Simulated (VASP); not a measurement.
Runs of VASP 6.6.1 on LiZn3. The structure is that of space group Fm-3m (No. 225), or close to it. The cells are those of the table. 

```csv
cell,gap on the mesh (eV),pressure (GPa)
"a = 4.258 Å, angles 60.0°, 4 atoms",none,-3.9
"a = 4.201 Å, angles 60.0°, 4 atoms",none,-1.2
"a = 4.314 Å, angles 60.0°, 4 atoms",none,(a)
"a = 4.081 Å, angles 60.0°, 4 atoms",none,6.9
```

Alike in all rows: task single point; level LDA; potentials or basis VASP PAW LDA potentials, release 64 (Li_sv, Zn); no spin polarisation; k mesh 7 × 7 × 7; cutoff (eV) 750; smearing fermi-dirac 0.05 eV.

**Question.** Fill in the values left out.

**Answer.** (a) -5.9.

Caveats: the cell stands under tension (at least some runs); the cell stands under pressure (at least some runs).

A gap of «none» marks levels without a gap at the run's occupations.

Timing: 4 timed runs behind this (LDA single point; inputs of 4 atoms) needed 29 s to 1.8 min of wall time each, on one MPI rank of Intel Xeon 8481C. Launch command: `mpirun -np 1 vasp_std > vasp.out`. The hosts were shared with other jobs.
